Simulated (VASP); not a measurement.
# Hf2HS4 in VASP: single point with PBE+D3(BJ)

Aim: the single point of Hf2HS4 with PBE+D3(BJ).

All numbers are computed with VASP 6.6.1; they aren't measurements. Logs are shortened: lines on timing, memory, paths and dates and some standing lists are left out, and cuts for length are marked.

### 1 The cell of the first run

The cell holds a slab with vacuum, 14 atoms: a = 7.237 Å, b = 7.237 Å, c = 20.911 Å, α = 90.00°, β = 90.00°, γ = 120.00°.

### 2 Single point, PBE+D3(BJ)

File INCAR:

```
PREC = Accurate
ENCUT = 400
EDIFF = 1E-6
ISMEAR = 0
SIGMA = 0.05
LREAL = False
LASPH = True
NELM = 120
ALGO = Normal
ISIF = 2
LWAVE = False
LCHARG = True
LDIPOL = True
IDIPOL = 3
DIPOL = 0.5 0.5 0.280
GGA = PE
IVDW = 12
LELF = True
LVHAR = True
LVACPOTAV = True
NBANDS = 58
GGA_COMPAT = False
NELMDL = -8
```

File KPOINTS:

```
Automatic mesh
0
Gamma
  6 6 1
```

File POSCAR:

```
Hf2HS4
1.0
    7.2368771685     -0.0000000001      0.0000000000
   -3.6184385842      6.2673194721      0.0000000000
    0.0000000000      0.0000000000     20.9110906671
Hf S H
4 8 2
Direct
    0.0000000000      0.0000000000      0.2608924336
    0.0000000000      0.5000000000      0.2608924336
    0.5000000000      0.0000000000      0.2608924336
    0.5000000000      0.5000000000      0.2608924336
    0.1666666667      0.3333333333      0.3304988141
    0.1666666667      0.8333333333      0.3304988141
    0.6666666667      0.3333333333      0.3304988141
    0.6666666667      0.8333333333      0.3304988141
    0.3333333333      0.1666666667      0.1912860531
    0.3333333333      0.6666666667      0.1912860531
    0.8333333333      0.1666666667      0.1912860531
    0.8333333333      0.6666666667      0.1912860531
    0.3648487359      0.8333333333      0.3979271478
    0.4684845974      0.8333333333      0.3979271478
```

Potentials or basis: VASP PAW PBE potentials, release 64 (Hf_pv, S, H).

On the command line:

```bash
> cat potpaw_PBE.64/Hf_pv/POTCAR potpaw_PBE.64/S/POTCAR potpaw_PBE.64/H/POTCAR > POTCAR
> mpirun -np 1 vasp_std > vasp.out
```

OUTCAR:

```text
PREC = Accurate
   ENCUT = 400
   EDIFF = 1E-6
   ISMEAR = 0
   LREAL = False
   LASPH = True
   NELM = 120
   ISIF = 2
   GGA = PE
   IVDW = 12
   NELMDL = -8
 IVDW          = 12

 ion  position               nearest neighbor table
   1  0.000  0.000  0.261-   8 2.55   9 2.55   5 2.55  12 2.55  11 2.55   6 2.55   3 3.62   3 3.62
                             4 3.62   4 3.62   2 3.62   2 3.62
   2  0.000  0.500  0.261-   7 2.55  10 2.55   6 2.55  11 2.55   5 2.55  12 2.55   4 3.62   4 3.62
                             3 3.62   3 3.62   1 3.62   1 3.62
   3  0.500  0.000  0.261-   6 2.55  11 2.55  10 2.55   7 2.55   8 2.55   9 2.55   1 3.62   1 3.62
                             2 3.62   2 3.62   4 3.62   4 3.62
   4  0.500  0.500  0.261-   5 2.55  12 2.55   9 2.55   8 2.55  10 2.55   7 2.55   2 3.62   2 3.62
                             1 3.62   1 3.62   3 3.62   3 3.62
   5  0.167  0.333  0.330-   4 2.55   1 2.55   2 2.55
   6  0.167  0.833  0.330-   3 2.55   2 2.55   1 2.55
   7  0.667  0.333  0.330-   2 2.55   3 2.55   4 2.55
   8  0.667  0.833  0.330-   1 2.55   4 2.55   3 2.55
   9  0.333  0.167  0.191-   1 2.55   4 2.55   3 2.55
  10  0.333  0.667  0.191-   2 2.55   3 2.55   4 2.55
  11  0.833  0.167  0.191-   3 2.55   2 2.55   1 2.55
  12  0.833  0.667  0.191-   4 2.55   1 2.55   2 2.55
  13  0.365  0.833  0.398-  14 0.75
  14  0.468  0.833  0.398-  13 0.75

  LATTYP: Found a hexagonal cell.
 ALAT       =     7.2368771685
 C/A-ratio  =     2.8895185285

  Lattice vectors:

 A1 = (   7.2368771685,  -0.0000000001,   0.0000000000)
 A2 = (  -3.6184385842,   6.2673194721,   0.0000000000)
 A3 = (   0.0000000000,   0.0000000000,  20.9110906671)

Analysis of symmetry for initial positions (statically):
=====================================================================
 Subroutine PRICEL returns:
 Original cell was already a primitive cell.

 Routine SETGRP: Setting up the symmetry group for a
 hexagonal supercell.

 Subroutine GETGRP returns: Found  2 space group operations
 (whereof  2 operations were pure point group operations)
 out of a pool of 24 trial point group operations.

The static configuration has the point symmetry C_1h.

Analysis of symmetry for dynamics (positions and initial velocities):
=====================================================================
 Subroutine PRICEL returns:
 Original cell was already a primitive cell.

 Routine SETGRP: Setting up the symmetry group for a
 hexagonal supercell.

 Subroutine GETGRP returns: Found  2 space group operations
 (whereof  2 operations were pure point group operations)
 out of a pool of 24 trial point group operations.

The dynamic configuration has the point symmetry C_1h.

 Subroutine INISYM returns: Found  2 space group operations
 (whereof  2 operations are pure point group operations),
 and found     1 'primitive' translations

----------------------------------------------------------------------------------------

                                     Primitive cell

  volume of cell :     948.4397

  direct lattice vectors                    reciprocal lattice vectors
     7.236877169 -0.000000000  0.000000000     0.138181149  0.079778923  0.000000000
    -3.618438584  6.267319472  0.000000000     0.000000000  0.159557847  0.000000000
     0.000000000  0.000000000 20.911090667     0.000000000  0.000000000  0.047821513

  length of vectors
     7.236877169  7.236877169 20.911090667     0.159557847  0.159557847  0.047821513

  position of ions in fractional coordinates (direct lattice)
     0.000000000  0.000000000  0.260892434
     0.000000000  0.500000000  0.260892434
     0.500000000  0.000000000  0.260892434
     0.500000000  0.500000000  0.260892434
     0.166666667  0.333333333  0.330498814
     0.166666667  0.833333333  0.330498814
     0.666666667  0.333333333  0.330498814
     0.666666667  0.833333333  0.330498814
     0.333333333  0.166666667  0.191286053
     0.333333333  0.666666667  0.191286053
     0.833333333  0.166666667  0.191286053
     0.833333333  0.666666667  0.191286053
     0.364848736  0.833333333  0.397927148
     0.468484597  0.833333333  0.397927148

  ion indices of the primitive-cell ions
[... 35 lines left out ...]
     0.000000000  0.000000000  0.000000000

 Subroutine IBZKPT returns following result:
 ===========================================

 Found     13 irreducible k-points:

 Following reciprocal coordinates:
            Coordinates               Weight
  0.000000  0.000000  0.000000      1.000000
  0.166667  0.000000  0.000000      4.000000
  0.000000  0.166667  0.000000      2.000000
  0.333333  0.000000  0.000000      4.000000
  0.000000  0.333333  0.000000      2.000000
  0.500000  0.000000  0.000000      2.000000
 -0.000000  0.500000  0.000000      1.000000
  0.166667  0.166667  0.000000      4.000000
 -0.333333  0.166667  0.000000      2.000000
  0.333333  0.166667  0.000000      4.000000
 -0.166667  0.500000  0.000000      4.000000
  0.500000  0.333333  0.000000      4.000000
  0.333333  0.333333  0.000000      2.000000
   k-points           NKPTS =     13   k-points in BZ     NKDIM =     13   number of bands    NBANDS=     58
   number of dos      NEDOS =    301   number of ions     NIONS =     14
   total plane-waves  NPLWV = 322560
   dimension x,y,z NGX =    48 NGY =   48 NGZ =  140
   dimension x,y,z NGXF=    96 NGYF=   96 NGZF=  280
   ions per type =               4   8   2
   NGX,Y,Z   is equivalent  to a cutoff of  11.03, 11.03, 11.13 a.u.
   NGXF,Y,Z  is equivalent  to a cutoff of  22.05, 22.05, 22.26 a.u.
 SYSTEM =  unknown system
   PREC   = accura    normal or accurate (medium, high low for compatibility)
   ISTART =      0    job   : 0-new  1-cont  2-samecut
   ICHARG =      2    charge: 1-file 2-atom 10-const
   ISPIN  =      1    spin polarized calculation?
   LNONCOLLINEAR =      F non collinear calculations
   LSORBIT =      F    spin-orbit coupling
   LASPH  =      T    aspherical Exc in radial PAW
   ENCUT  =  400.0 eV  29.40 Ry    5.42 a.u.  11.80 11.80 34.10*2*pi/ulx,y,z
   NELM   =    120;   NELMIN=  2; NELMDL= -8     # of ELM steps
   EDIFF  = 0.1E-05   stopping-criterion for ELM
   LREAL  =      F    real-space projection
   EDIFFG = 0.1E-04   stopping-criterion for IOM
   NSW    =      0    number of steps for IOM
   IBRION =     -1    ionic relax: 0-MD 1-quasi-New 2-CG
   NFREE  =      0    steps in history (QN), initial steepest desc. (CG)
   ISIF   =      2    stress and relaxation
   ISYM   =      2    0-nonsym 1-usesym 2-fastsym
   POTIM  = 0.5000    time-step for ionic-motion
   TEBEG  =    0.0;   TEEND  =   0.0 temperature during run
   PSTRESS=    0.0 pullay stress
   NELECT =      90.0000    total number of electrons
   NUPDOWN=      -1.0000    fix difference up-down
   EMIN   =  10.00;   EMAX   =-10.00  energy-range for DOS
   EFERMI =   0.00;   METHOD = LEGACY
   ISMEAR =     0;   SIGMA  =   0.05  broadening in eV -4-tet -1-fermi 0-gaus
   EFERMI_NEDOS =   21; number of points for ismear=-14 and -15
   IALGO  =     38    algorithm
   IMIX   =      4    mixing-type and parameters
     AMIX     =   0.40;   BMIX     =  1.00
     AMIX_MAG =   1.60;   BMIX_MAG =  1.00
  volume/ion in A,a.u.               =      67.75       457.17
  Fermi-wavevector in a.u.,A,eV,Ry     =   0.746711  1.411079  7.586296  0.557577
  Thomas-Fermi vector in A             =   1.842596
   LORBIT       =      0    0 simple, 1 ext, 2 COOP (PROOUT), +10 PAW based schemes
   GGA     = PE    functional components
   LHFCALC =     F    Hartree Fock is set to
   AEXX    =    0.0000 exact exchange contribution
   IVDW    =    12    specifies the selected vdW correction
   LEPSILON=     F    determine dielectric tensor
   LRPA    =     F    only Hartree local field effects (RPA)
 non-spin polarized calculation
 Gauss-broadening in eV      SIGMA  =   0.05
  energy-cutoff  :      400.00
  volume of cell :      948.44
 maximum number of plane-waves:     17261
   NGX = 23   NGY = 23   NGZ = 69

 dipolmoment           0.000000      0.000000      0.004186 electrons x Angstroem

 number of electron      89.9999989 magnetization

 dipolmoment           0.000000      0.000000     -0.002476 electrons x Angstroem

 Free energy of the ion-electron system (eV)
  ---------------------------------------------------
  ext. energy  EPLUGINS =         0.00000000
  ---------------------------------------------------
  free energy    TOTEN  =       -97.54787193 eV

  energy without entropy =      -97.54787193  energy(sigma->0) =      -97.54787193

 E-fermi :  -3.3083     XC(G=0):  -3.2529

 val. band max:       -3.6410224300   @ k =   0.0000   0.0000   0.0000
 cond. band min:      -2.4569805294   @ k =   0.0000   0.0000   0.0000
 fundamental gap:      1.1840419006
 Fermi energy:        -3.3083481932

 k-point     1 :       0.0000    0.0000    0.0000
  band No.  band energies     occupation
      1     -34.3545      2.00000
      2     -34.3419      2.00000
      3     -34.3387      2.00000
      4     -34.2646      2.00000
      5     -34.2306      2.00000
      6     -34.2287      2.00000
[... 769 lines left out ...]
     56       0.5190      0.00000
     57       0.5464      0.00000
 [bands above 57 left out]

------------------------ aborting loop because EDIFF is reached ----------------------------------------

 Edisp (eV)   -2.87667

 E8    (eV) :    -1.3000

  FORCE on cell =-STRESS in cart. coord.  units (eV):
  Direction    XX          YY          ZZ          XY          YZ          ZX
  --------------------------------------------------------------------------------------
  -------------------------------------------------------------------------------------
  Total       1.75146    -1.57201     2.38117    -0.00000    -0.46560    -0.00000
  in kB       2.95870    -2.65557     4.02246    -0.00000    -0.78654    -0.00000
  external pressure =        1.44 kB  Pullay stress =        0.00 kB

 VOLUME and BASIS-vectors are now :
 -----------------------------------------------------------------------------
  energy-cutoff  :      400.00
  volume of cell :      948.44
      direct lattice vectors                 reciprocal lattice vectors
     7.236877169 -0.000000000  0.000000000     0.138181149  0.079778923  0.000000000
    -3.618438584  6.267319472  0.000000000     0.000000000  0.159557847  0.000000000
     0.000000000  0.000000000 20.911090667     0.000000000  0.000000000  0.047821513

 POSITION                                       TOTAL-FORCE (eV/Angst)
 -----------------------------------------------------------------------------------
      0.00000      0.00000      5.45555        -0.000000     -0.004951     -0.046927
     -1.80922      3.13366      5.45555        -0.022284      0.069451     -0.048624
      3.61844     -0.00000      5.45555         0.000000      0.124341     -0.427835
      1.80922      3.13366      5.45555         0.022284      0.069451     -0.048624
      0.00000      2.08911      6.91109         0.000000      0.013726     -0.009856
     -1.80922      5.22277      6.91109        -0.708903      0.005790     -0.790660
      3.61844      2.08911      6.91109        -0.000000     -0.031356     -0.022860
      1.80922      5.22277      6.91109         0.708903      0.005790     -0.790660
      1.80922      1.04455      4.00000         0.016094     -0.016445      0.079680
     -0.00000      4.17821      4.00000         0.000000      0.016896      0.108469
      5.42766      1.04455      4.00000        -0.016094     -0.016445      0.079680
      3.61844      4.17821      4.00000        -0.000000     -0.045508      0.030593
     -0.37500      5.22277      8.32109        -0.143561     -0.095369      0.943812
      0.37500      5.22277      8.32109         0.143561     -0.095369      0.943812
 -----------------------------------------------------------------------------------
    total drift:                                0.000000     -0.000009      0.001005

  FREE ENERGIE OF THE ION-ELECTRON SYSTEM (eV)
  ---------------------------------------------------
  free  energy   TOTEN  =      -100.4245460209 eV

  energy  without entropy=     -100.4245460209  energy(sigma->0) =     -100.42454602

 vacuum level on the upper side and lower side of the slab         2.727         2.737
```

Wall time 17 min (1 thread of Intel Xeon Platinum 8375C at 2.90GHz (Ice Lake), shared host); peak memory 0.87 GiB.

Results:

* Free energy: -100.4245 eV
* Largest force: 1.062 eV/Å
* Band gap on the k mesh: 1.18 eV
* Dispersion energy per atom: -0.205 eV

Forces on the atoms (eV/Å):
```
Hf   0.000 -0.005 -0.047
Hf  -0.022  0.069 -0.049
Hf   0.000  0.124 -0.428
Hf   0.022  0.069 -0.049
S    0.000  0.014 -0.010
S   -0.709  0.006 -0.791
S    0.000 -0.031 -0.023
S    0.709  0.006 -0.791
S    0.016 -0.016  0.080
S    0.000  0.017  0.108
S   -0.016 -0.016  0.080
S    0.000 -0.046  0.031
H   -0.144 -0.095  0.944
H    0.144 -0.095  0.944
```

Levels at points of the mesh, in eV from the valence-band top:
```
           k point  band 43  band 44  band 45  band 46  band 47  band 48
(0.00, 0.00, 0.00)    -0.30    -0.04     0.00     1.18     1.22     1.29
(0.50, 0.00, 0.00)    -0.79    -0.65    -0.44     1.65     1.71     2.63
(0.00, 0.50, 0.00)    -0.87    -0.56    -0.13     1.63     1.67     2.61
```

Caveat: spin-orbit coupling is left out, which moves the levels of the heavy elements.
